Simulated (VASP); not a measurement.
# WC (P-6m2) in VASP: single point with PBEsol+U

Aim: the single point of WC with PBEsol+U.

Everything below comes from runs of VASP 6.6.1. Logs are shortened: lines on timing, memory, paths and dates and some standing lists are left out, and cuts for length are marked.

### Step 1. The cell of the first run

It takes space group P-6m2 (No. 187, hexagonal). Conventional cell: a = 2.896 Å, b = 2.896 Å, c = 2.828 Å, α = 90.00°, β = 90.00°, γ = 120.00°. W (site symmetry -6m2) has 6 C at 2.19 Å and 8 W at 2.83 to 2.90 Å within 2.9 Å. C (site symmetry -6m2) has 6 W at 2.19 Å and 8 C at 2.83 to 2.90 Å within 2.9 Å.

### Step 2. Single point, PBEsol+U, collinear spin, zero start

File INCAR:

```
  PREC = Accurate
  ENCUT = 520
  EDIFF = 1E-6
  ISMEAR = -1
  SIGMA = 0.1298
  LREAL = False
  LASPH = True
  NELM = 150
  ALGO = Normal
  ISIF = 2
  LWAVE = False
  LCHARG = False
  ISPIN = 2
  MAGMOM = 0 0 0 0
  LORBIT = 11
  LMAXMIX = 4
  LDAU = True
  LDAUTYPE = 2
  LDAUL = 2 -1
  LDAUU = 1.28 0
  LDAUJ = 0 0
  LDAUPRINT = 1
  GGA = PS
  ISYM = 0
  NBANDS = 30
```

File KPOINTS:

```
Automatic mesh
0
Gamma
  7 7 7
```

File POSCAR:

```
WC
1.0
   -2.8958430700      0.0000000000     -2.8279795600
    1.4479215400     -2.5078716600      0.0000000000
   -2.8958430700      0.0000000000      2.8279795600
W C
2 2
Direct
    0.0000000000      0.0000000000      0.0000000000
    0.5000000000      0.0000000000      0.5000000000
    0.9166650000      0.6666700000      0.4166650000
    0.4166650000      0.6666700000      0.9166650000
```

Potentials or basis: VASP PAW PBE potentials, release 64 (W_sv, C).

On the command line:

```bash
$ cat potpaw_PBE.64/W_sv/POTCAR potpaw_PBE.64/C/POTCAR > POTCAR
$ mpirun -np 1 vasp_std > vasp.out
```

OUTCAR:

```text
PREC = Accurate
   ENCUT = 520
   EDIFF = 1E-6
   ISMEAR = -1
   LREAL = False
   LASPH = True
   NELM = 150
   ISIF = 2
   ISPIN = 2
   LORBIT = 11
   GGA = PS
   ISYM = 0

 ion  position               nearest neighbor table
   1  0.000  0.000  0.000-   3 2.19   4 2.19   3 2.19   4 2.19   3 2.19   4 2.19   2 2.83   2 2.83
                             2 2.90   2 2.90   2 2.90   2 2.90
   2  0.500  0.000  0.500-   3 2.19   4 2.19   3 2.19   4 2.19   4 2.19   3 2.19   1 2.83   1 2.83
                             1 2.90   1 2.90   1 2.90   1 2.90
   3  0.917  0.667  0.417-   1 2.19   2 2.19   1 2.19   2 2.19   2 2.19   1 2.19
   4  0.417  0.667  0.917-   1 2.19   2 2.19   1 2.19   2 2.19   1 2.19   2 2.19

IMPORTANT INFORMATION: All symmetrisations will be switched off!
NOSYMM: (Re-)initialisation of all symmetry stuff for point group C_1.

----------------------------------------------------------------------------------------

                                     Primitive cell

  volume of cell :      41.0759

  direct lattice vectors                    reciprocal lattice vectors
    -2.895843070  0.000000000 -2.827979560    -0.172661290 -0.099686122 -0.176804673
     1.447921540 -2.507871660  0.000000000     0.000000000 -0.398744488  0.000000000
    -2.895843070  0.000000000  2.827979560    -0.172661290 -0.099686122  0.176804673

  length of vectors
     4.047638259  2.895841337  4.047638259     0.266475395  0.398744488  0.266475395

  position of ions in fractional coordinates (direct lattice)
     0.000000000  0.000000000  0.000000000
     0.500000000  0.000000000  0.500000000
     0.916665000  0.666670000  0.416665000
     0.416665000  0.666670000  0.916665000

  ion indices of the primitive-cell ions
   primitive index   ion index
                 1           1
                 2           2
                 3           3
                 4           4

----------------------------------------------------------------------------------------

 KPOINTS: Automatic mesh

Automatic generation of k-mesh.
 Grid dimensions read from file:
 generate k-points for:    7    7    7

 Generating k-lattice:

  Cartesian coordinates                     Fractional coordinates (reciprocal lattice)
    -0.024665899 -0.014240875 -0.025257810     0.142857143  0.000000000  0.000000000
     0.000000000 -0.056963498  0.000000000     0.000000000  0.142857143  0.000000000
    -0.024665899 -0.014240875  0.025257810     0.000000000  0.000000000  0.142857143

  Length of vectors
     0.038067914  0.056963498  0.038067914

  Shift w.r.t. Gamma in fractional coordinates (k-lattice)
     0.000000000  0.000000000  0.000000000

 Subroutine IBZKPT returns following result:
 ===========================================

 Found    172 irreducible k-points:

 Following reciprocal coordinates:
            Coordinates               Weight
  0.000000  0.000000  0.000000      1.000000
  0.142857  0.000000 -0.000000      2.000000
 -0.000000  0.000000  0.142857      2.000000
  0.285714  0.000000 -0.000000      2.000000
 -0.000000  0.000000  0.285714      2.000000
  0.428571 -0.000000  0.000000      2.000000
[... 16 lines left out ...]
  0.285714  0.142857 -0.142857      2.000000
  0.142857 -0.142857 -0.285714      2.000000
 [... further k-points ...]
   k-points           NKPTS =    172   k-points in BZ     NKDIM =    172   number of bands    NBANDS=     30
   number of dos      NEDOS =    301   number of ions     NIONS =      4
   total plane-waves  NPLWV =  21600
   dimension x,y,z NGX =    30 NGY =   24 NGZ =   30
   dimension x,y,z NGXF=    60 NGYF=   48 NGZF=   60
   ions per type =               2   2
   NGX,Y,Z   is equivalent  to a cutoff of  12.32, 13.78, 12.32 a.u.
   NGXF,Y,Z  is equivalent  to a cutoff of  24.64, 27.56, 24.64 a.u.
 SYSTEM =  unknown system
   PREC   = accura    normal or accurate (medium, high low for compatibility)
   ISTART =      0    job   : 0-new  1-cont  2-samecut
   ICHARG =      2    charge: 1-file 2-atom 10-const
   ISPIN  =      2    spin polarized calculation?
   LNONCOLLINEAR =      F non collinear calculations
   LSORBIT =      F    spin-orbit coupling
   LASPH  =      T    aspherical Exc in radial PAW
   ENCUT  =  520.0 eV  38.22 Ry    6.18 a.u.   7.53  5.38  7.53*2*pi/ulx,y,z
   NELM   =    150;   NELMIN=  2; NELMDL= -5     # of ELM steps
   EDIFF  = 0.1E-05   stopping-criterion for ELM
   LREAL  =      F    real-space projection
   EDIFFG = 0.1E-04   stopping-criterion for IOM
   NSW    =      0    number of steps for IOM
   IBRION =     -1    ionic relax: 0-MD 1-quasi-New 2-CG
[... 25 lines left out ...]
   LHFCALC =     F    Hartree Fock is set to
   AEXX    =    0.0000 exact exchange contribution
   IVDW    =     0    specifies the selected vdW correction
   LEPSILON=     F    determine dielectric tensor
   LRPA    =     F    only Hartree local field effects (RPA)
 spin polarized calculation
  energy-cutoff  :      520.00
  volume of cell :       41.08
 maximum number of plane-waves:      1125
 NGX is ok and might be reduce to    30

 number of electron      35.9999998 magnetization      -0.0000074

atom =   1  type =  1  l = 2

 onsite density matrix

spin component  1

  0.3504  0.0000 -0.0002 -0.0000  0.0001
  0.0000  0.3318 -0.0000  0.0001 -0.0000
 -0.0002 -0.0000  0.3687  0.0000 -0.0001
 -0.0000  0.0001  0.0000  0.3320  0.0000
  0.0001 -0.0000 -0.0001  0.0000  0.3502

spin component  2

  0.3504 -0.0000 -0.0002  0.0000  0.0002
 -0.0000  0.3318  0.0000  0.0001  0.0000
 -0.0002  0.0000  0.3687  0.0000 -0.0001
  0.0000  0.0001  0.0000  0.3320 -0.0000
  0.0002  0.0000 -0.0001 -0.0000  0.3502

 occupancies and eigenvectors

  o =  0.3318  v =  0.0000  0.0000  0.0000  0.0000  0.0000  0.0001  0.8693 -0.0000 -0.4943 -0.0001      0.0000  0.0000  0.0000  0.0000  0.0000  0.0000  0.0000  0.0000  0.0000  0.0000
  o =  0.3318  v = -0.0001  0.8720  0.0000 -0.4896  0.0001  0.0000  0.0000  0.0000  0.0000  0.0000      0.0000  0.0000  0.0000  0.0000  0.0000  0.0000  0.0000  0.0000  0.0000  0.0000
  o =  0.3321  v =  0.0000  0.0000  0.0000  0.0000  0.0000 -0.0000  0.4943 -0.0000  0.8693  0.0001      0.0000  0.0000  0.0000  0.0000  0.0000  0.0000  0.0000  0.0000  0.0000  0.0000
  o =  0.3321  v = -0.0000 -0.4896 -0.0000 -0.8720  0.0001  0.0000  0.0000  0.0000  0.0000  0.0000      0.0000  0.0000  0.0000  0.0000  0.0000  0.0000  0.0000  0.0000  0.0000  0.0000
  o =  0.3501  v =  0.4947  0.0001 -0.0001 -0.0001 -0.8691  0.0000  0.0000  0.0000  0.0000  0.0000      0.0000  0.0000  0.0000  0.0000  0.0000  0.0000  0.0000  0.0000  0.0000  0.0000
  o =  0.3501  v =  0.0000  0.0000  0.0000  0.0000  0.0000  0.5006 -0.0001  0.0001  0.0001 -0.8657      0.0000  0.0000  0.0000  0.0000  0.0000  0.0000  0.0000  0.0000  0.0000  0.0000
  o =  0.3504  v = -0.8690 -0.0001 -0.0126  0.0000 -0.4947  0.0000  0.0000  0.0000  0.0000  0.0000      0.0000  0.0000  0.0000  0.0000  0.0000  0.0000  0.0000  0.0000  0.0000  0.0000
  o =  0.3504  v =  0.0000  0.0000  0.0000  0.0000  0.0000  0.8656 -0.0001  0.0124  0.0000  0.5006      0.0000  0.0000  0.0000  0.0000  0.0000  0.0000  0.0000  0.0000  0.0000  0.0000
  o =  0.3687  v =  0.0000  0.0000  0.0000  0.0000  0.0000 -0.0107  0.0000  0.9999  0.0000 -0.0061      0.0000  0.0000  0.0000  0.0000  0.0000  0.0000  0.0000  0.0000  0.0000  0.0000
  o =  0.3687  v = -0.0109 -0.0000  0.9999  0.0000 -0.0063  0.0000  0.0000  0.0000  0.0000  0.0000      0.0000  0.0000  0.0000  0.0000  0.0000  0.0000  0.0000  0.0000  0.0000  0.0000

atom =   2  type =  1  l = 2

 onsite density matrix

spin component  1

  0.3504 -0.0000 -0.0002 -0.0000  0.0001
 -0.0000  0.3318 -0.0000  0.0001  0.0000
 -0.0002 -0.0000  0.3687  0.0000 -0.0001
 -0.0000  0.0001  0.0000  0.3320 -0.0000
  0.0001  0.0000 -0.0001 -0.0000  0.3502

spin component  2

  0.3504  0.0000 -0.0002  0.0000  0.0001
  0.0000  0.3318  0.0000  0.0001 -0.0000
 -0.0002  0.0000  0.3687 -0.0000 -0.0001
  0.0000  0.0001 -0.0000  0.3320  0.0000
  0.0001 -0.0000 -0.0001  0.0000  0.3502

 occupancies and eigenvectors

  o =  0.3318  v =  0.0000  0.0000  0.0000  0.0000  0.0000  0.0000 -0.8707  0.0000  0.4917 -0.0002      0.0000  0.0000  0.0000  0.0000  0.0000  0.0000  0.0000  0.0000  0.0000  0.0000
  o =  0.3318  v =  0.0000  0.8705  0.0000 -0.4923 -0.0002  0.0000  0.0000  0.0000  0.0000  0.0000      0.0000  0.0000  0.0000  0.0000  0.0000  0.0000  0.0000  0.0000  0.0000  0.0000
  o =  0.3321  v = -0.0001 -0.4923  0.0000 -0.8705  0.0001  0.0000  0.0000  0.0000  0.0000  0.0000      0.0000  0.0000  0.0000  0.0000  0.0000  0.0000  0.0000  0.0000  0.0000  0.0000
  o =  0.3321  v =  0.0000  0.0000  0.0000  0.0000  0.0000  0.0001 -0.4917 -0.0000 -0.8707 -0.0001      0.0000  0.0000  0.0000  0.0000  0.0000  0.0000  0.0000  0.0000  0.0000  0.0000
  o =  0.3501  v =  0.4933 -0.0002 -0.0001 -0.0000 -0.8699  0.0000  0.0000  0.0000  0.0000  0.0000      0.0000  0.0000  0.0000  0.0000  0.0000  0.0000  0.0000  0.0000  0.0000  0.0000
  o =  0.3501  v =  0.0000  0.0000  0.0000  0.0000  0.0000  0.5023  0.0002  0.0001  0.0000 -0.8647      0.0000  0.0000  0.0000  0.0000  0.0000  0.0000  0.0000  0.0000  0.0000  0.0000
  o =  0.3504  v =  0.8698  0.0000  0.0125 -0.0000  0.4932  0.0000  0.0000  0.0000  0.0000  0.0000      0.0000  0.0000  0.0000  0.0000  0.0000  0.0000  0.0000  0.0000  0.0000  0.0000
  o =  0.3504  v =  0.0000  0.0000  0.0000  0.0000  0.0000 -0.8646  0.0000 -0.0124 -0.0000 -0.5023      0.0000  0.0000  0.0000  0.0000  0.0000  0.0000  0.0000  0.0000  0.0000  0.0000
  o =  0.3687  v =  0.0000  0.0000  0.0000  0.0000  0.0000 -0.0108  0.0000  0.9999 -0.0000 -0.0062      0.0000  0.0000  0.0000  0.0000  0.0000  0.0000  0.0000  0.0000  0.0000  0.0000
  o =  0.3687  v = -0.0108 -0.0000  0.9999  0.0000 -0.0062  0.0000  0.0000  0.0000  0.0000  0.0000      0.0000  0.0000  0.0000  0.0000  0.0000  0.0000  0.0000  0.0000  0.0000  0.0000

 number of electron      35.9999998 magnetization       0.0000020

 Free energy of the ion-electron system (eV)
  ---------------------------------------------------
  ext. energy  EPLUGINS =         0.00000000
  ---------------------------------------------------
  free energy    TOTEN  =       -44.91121819 eV

  energy without entropy =      -44.87832498  energy(sigma->0) =      -44.89477159

 E-fermi :  11.2119     XC(G=0): -13.9885

 val. band max:       11.2049600047   @ k =   0.2857   0.1429  -0.4286
 cond. band min:      11.2365840455   @ k =   0.0000   0.0000   0.0000
 fundamental gap:      0.0316240408
 Fermi energy:        11.2119104919

 spin component 1

 k-point     1 :       0.0000    0.0000    0.0000
  band No.  band energies     occupation
      1     -62.9097      1.00000
      2     -62.8068      1.00000
      3     -27.5092      1.00000
      4     -27.4842      1.00000
      5     -26.8967      1.00000
      6     -26.8941      1.00000
[... 1577 lines left out ...]
     29      24.5856      0.00000
     30      24.9311      0.00000

 [... further k-points ...]

------------------------ aborting loop because EDIFF is reached ----------------------------------------

  FORCE on cell =-STRESS in cart. coord.  units (eV):
  Direction    XX          YY          ZZ          XY          YZ          ZX
  --------------------------------------------------------------------------------------
  -------------------------------------------------------------------------------------
  Total        1.2457894      1.2330845      1.2236599      0.0108831     -0.0000010      0.0000002
  in kB       48.5924311     48.0968712     47.7292614      0.4244991     -0.0000382      0.0000094
  external PRESSURE =      48.1395212 kB  Pullay stress =       0.0000000 kB

 VOLUME and BASIS-vectors are now :
 -----------------------------------------------------------------------------
  energy-cutoff  :      520.00
  volume of cell :       41.08
      direct lattice vectors                 reciprocal lattice vectors
    -2.895843070  0.000000000 -2.827979560    -0.172661290 -0.099686122 -0.176804673
     1.447921540 -2.507871660  0.000000000     0.000000000 -0.398744488  0.000000000
    -2.895843070  0.000000000  2.827979560    -0.172661290 -0.099686122  0.176804673

 POSITION                                       TOTAL-FORCE (eV/Angst)
 -----------------------------------------------------------------------------------
      0.00000      0.00000      0.00000        -0.002329     -0.001618     -0.000000
     -2.89584      0.00000      0.00000        -0.002369     -0.001642      0.000001
     -2.89583     -1.67192     -1.41399         0.002349      0.001630      0.000036
     -2.89583     -1.67192      1.41399         0.002350      0.001630     -0.000037
 -----------------------------------------------------------------------------------
    total drift:                                0.000078      0.000030      0.000001

  FREE ENERGIE OF THE ION-ELECTRON SYSTEM (eV)
  ---------------------------------------------------
  free  energy   TOTEN  =       -44.9112181946 eV

  energy  without entropy=      -44.8783249819  energy(sigma->0) =      -44.89477159

 total charge

# of ion       s       p       d       tot
------------------------------------------
    1        2.357   6.442   3.406  12.205
    2        2.357   6.442   3.406  12.205
    3        0.849   1.577   0.000   2.427
    4        0.849   1.577   0.000   2.427
--------------------------------------------------
tot          6.413  16.038   6.811  29.263

 magnetization (x)

# of ion       s       p       d       tot
------------------------------------------
    1       -0.000  -0.000   0.000  -0.000
    2        0.000  -0.000  -0.000  -0.000
    3        0.000   0.000   0.000   0.000
    4        0.000   0.000   0.000   0.000
--------------------------------------------------
tot          0.000   0.000  -0.000   0.000
```

It took 2.2 min on 1 thread of Intel Xeon 6975P-C (Granite Rapids), shared host; peak memory 0.39 GiB.

Results:

```
Free energy                                           : -44.9112 eV
Pressure                                              : 4.8 GPa
Band gap on the k mesh                                : zero (filled and empty bands overlap)
Net moment                                            : 0.00 μB per cell
Valence electrons inside the program's atomic spheres : W 12.21; C 2.43
```

Forces on the atoms (eV/Å):
```
W   -0.002 -0.002  0.000
W   -0.002 -0.002  0.000
C    0.002  0.002  0.000
C    0.002  0.002  0.000
```

Levels at points of the mesh, in eV from the Fermi level:
Spin up:
```csv
k point,band 15,band 16,band 17,band 18,band 19,band 20,band 21,band 22
"(0.00, 0.00, 0.00)",-3.40,-3.40,0.02,0.21,3.30,3.30,4.52,5.38
```
Spin down:
| k point | band 14 | band 15 | band 16 | band 17 | band 18 | band 19 | band 20 | band 21 | band 22 | band 23 |
| --- | --- | --- | --- | --- | --- | --- | --- | --- | --- | --- |
| (0.00, 0.00, 0.00) | -4.30 | -3.40 | -3.40 | 0.02 | 0.21 | 3.30 | 3.30 | 4.52 | 5.38 | 5.66 |

Eigenvalues of the final occupation matrices:
| site | spin | trace | eigenvalues |
| --- | --- | --- | --- |
| site 1 d | 1 | 1.73 | 0.33 0.33 0.35 0.35 0.37 |
| site 1 d | 2 | 1.73 | 0.33 0.33 0.35 0.35 0.37 |
| site 2 d | 1 | 1.73 | 0.33 0.33 0.35 0.35 0.37 |
| site 2 d | 2 | 1.73 | 0.33 0.33 0.35 0.35 0.37 |

Caveat: the cell stands under pressure; the PAW data sets were made with another functional, which shifts forces and pressure a little; spin-orbit coupling is left out, which moves the levels of the heavy elements; the U is typed as a test and isn't derived for this compound.

The gap in the log of VASP goes by the Fermi energy; the results here count the filled bands.